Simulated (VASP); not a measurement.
Write the native input for VASP 6.6.1 that does the following.

- Task: single point
- Functional: r2SCAN
- Potentials or basis: VASP PAW PBE potentials, release 64 (Hf_pv)
- Cutoff: 520 eV
- k mesh: 6 × 6 × 9
- Occupations: fermi-dirac, width 0.05 eV
- Spin: no spin polarisation
- Dipole correction: no
- Further INCAR settings: ALGO = Normal; EDIFF = 1e-06; NBANDS = 22

Hf:

```
Hf
1.0
     5.05965    0.00000    0.00000
    -2.52983    4.38179    0.00000
     0.00000    0.00000    3.14676
Hf
3
Cartesian
  0.0000 0.0000 0.0000
  0.0000 2.9212 1.5734
  2.5298 1.4606 1.5734
```

This isn't the form of Hf at room conditions, which is hcp.

One way to write it, as run:

POSCAR

```
Hf
1.0
    5.0596548321      0.0000000000      0.0000000000
   -2.5298274161      4.3817896190      0.0000000000
    0.0000000000      0.0000000000      3.1467619751
Hf
3
Direct
    0.0000000000      0.0000000000      0.0000000000
    0.3333333333      0.6666666667      0.5000000000
    0.6666666667      0.3333333333      0.5000000000
```

INCAR.step1

```
  PREC = Accurate
  ENCUT = 520
  ISMEAR = -1
  SIGMA = 0.05
  LREAL = False
  LASPH = True
  NELM = 60
  NBANDS = 22
  GGA = PE
  ALGO = Normal
  EDIFF = 1E-4
  LWAVE = True
  LCHARG = False
```

INCAR.step2

```
  PREC = Accurate
  ENCUT = 520
  EDIFF = 1E-6
  ISMEAR = -1
  SIGMA = 0.05
  LREAL = False
  LASPH = True
  NELM = 60
  ALGO = Normal
  ISIF = 2
  LWAVE = False
  LCHARG = False
  METAGGA = R2SCAN
  LMIXTAU = True
  NBANDS = 22
  ISTART = 1
```

KPOINTS

```
regular mesh
0
Gamma
  6 6 9
```

Potentials or basis: VASP PAW PBE potentials, release 64 (Hf_pv).

Launch:

```console
$ cat potpaw_PBE.64/Hf_pv/POTCAR > POTCAR
$ cp INCAR.step1 INCAR
$ mpirun -np 1 vasp_std > vasp.out
$ cp INCAR.step2 INCAR
$ mpirun -np 1 vasp_std > vasp.out
```

It gave:

```json
{
 "Pressure": "-5.9 GPa",
 "Band gap on the k mesh": "zero (bands 15 and 16 overlap by 0.82 eV)"
}
```

Caveat: the cell stands under tension; the PAW data sets were made with another functional, which shifts forces and pressure a little; spin-orbit coupling is left out, which moves the levels of the heavy elements.

Wall time 2.6 min on 1 thread of Intel(R) Xeon(R) Platinum 8259CL CPU @ 2.50GHz (Skylake/Cascade Lake), on a shared host, peak memory 0.21 GiB.
